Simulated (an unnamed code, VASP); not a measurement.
**CdS: VASP beside the unnamed code**

```xyz
2
Lattice="4.2612 0.0000 0.0000 -2.1306 3.6903 0.0000 0.0000 0.0000 5.8042" Properties=species:S:1:pos:R:3 pbc="T T T"
Cd    0.0000    0.0000    2.5695
S     2.1306    1.2301    2.5208
```

Alike in both runs: task relaxation of cell and atoms; functional RPBE; dispersion D3(BJ); k mesh 7 × 7 × 5; occupations fermi-dirac, width 0.05 eV; no spin polarisation.

|  | VASP | unnamed code |
| --- | --- | --- |
| version | VASP 6.6.1 | unnamed code |
| potentials or method | VASP PAW PBE potentials, release 64 (Cd, S) | unnamed-code PAW |
| plane-wave cutoff (eV) | 600 | 420 |
| valence electrons in the cell | 18 | 26 |

The unnamed code gave:

| Item | Value |
| --- | --- |
| gap on the k mesh at the Fermi level, each at its own relaxed structure (eV) | 0.40 |
| relaxed volume (Å³/atom) | 17.89 |
| relaxed cell length with the largest relative difference (Å) | 3.529 |

Question: What did VASP give for the same quantities?

Answer: gap on the k mesh at the Fermi level, each at its own relaxed structure (eV): 0.39; relaxed volume (Å³/atom): 18.02; relaxed cell length with the largest relative difference (Å): 3.538.

VASP's potentials were made for PBE, not for RPBE. VASP's potentials hold 18 valence electrons a cell and the unnamed code's 26, so a difference there can come from the potentials and not from the codes.

Noted on VASP's run: the volume moved by over 15 %. Noted on the unnamed code's run: the volume moved by over 15 %; odd divisions of the mesh miss points on the zone boundary, where band edges often lie, so the gap on the mesh can be too wide; the plane-wave basis is chosen anew once the cell has moved, so the energies of steps on either side of that aren't comparable.

Cost of the runs:

- unnamed code: 28 s of wall time on 2 threads of an Intel Xeon 6975P-C (Granite Rapids), started by `dft run input.yaml --threads 2 --pin off --max-ram 5632MiB --backend cpu --events-out ev --progress --plain --runs-dir out`.

Each time is that of a single run on a host shared with other jobs, which can slow it. The unnamed code's time covers its whole relaxation, of 24 steps. The unnamed code was a development build. These times show the scale of the cost.
